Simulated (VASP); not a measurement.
Wanted: the native input for a VASP 6.6.1 run.

```
Task                   : single point
Functional             : LDA
Potentials or basis    : VASP PAW LDA potentials, release 64 (Cr_pv, Rh_pv)
Cutoff                 : 500 eV
k mesh                 : 7 × 7 × 7
Occupations            : fermi-dirac, width 0.05 eV
Spin                   : collinear spin, antiferromagnetic start
Starting moments       : [3.0, -1.0, -1.0, -1.0] μB
Dipole correction      : no
Further INCAR settings : ALGO = Normal; EDIFF = 1e-06; NBANDS = 40
```

The structure of CrRh3 lies in POSCAR:

```
CrRh3
1.0
    3.6644659598      0.0000000000      0.0000000000
    0.0000000000      3.6644659598      0.0000000000
    0.0000000000      0.0000000000      4.0558917777
Cr Rh
1 3
Direct
    0.0000000000      0.0000000000      0.0000000000
    0.0000000000      0.5000000000      0.5000000000
    0.5000000000      0.5000000000      0.0000000000
    0.5000000000      0.0000000000      0.5000000000
```

This cell differs from its parent crystal: stretched by +7 % along [0.0, 0.0, 1.0] at fixed volume.

One way to write it, as run:

INCAR

```
SYSTEM = CrRh3
PREC = Accurate
ENCUT = 500
EDIFF = 1E-6
ISMEAR = -1
SIGMA = 0.05
LREAL = .False.
LASPH = .True.
NELM = 200
ALGO = Normal
ISIF = 2
LWAVE = .False.
LCHARG = .False.
ISPIN = 2
MAGMOM = 3 -1 -1 -1
LORBIT = 11
LMAXMIX = 4
NBANDS = 40
GGA_COMPAT = .False.
```

KPOINTS

```
Automatic mesh
0
Gamma
  7 7 7
  0 0 0
```

Potentials or basis: VASP PAW LDA potentials, release 64 (Cr_pv, Rh_pv).

Run with:

```console
$ cat potpaw_LDA.64/Cr_pv/POTCAR potpaw_LDA.64/Rh_pv/POTCAR > POTCAR
$ mpirun -np 1 vasp_std > vasp.out
```

It gave:

| Item | Value |
| --- | --- |
| Pressure | -14.8 GPa |
| Net moment | 1.18 μB per cell |
| Site moments | Cr +1.59; Rh -0.17, -0.13 (each value once) μB |
| Valence electrons inside the program's atomic spheres | Cr 10.72; Rh 13.83, 13.82 (each value once) |

Caveat: the stress differs along the axes, from -30 to -7 GPa; an empty level that is flat over the whole mesh can mark a ghost state of the potentials, or a narrow d or f band.

It took 4.9 min on 1 thread of Intel(R) Xeon(R) Processor (Emerald Rapids), on a shared host, peak memory 0.24 GiB.
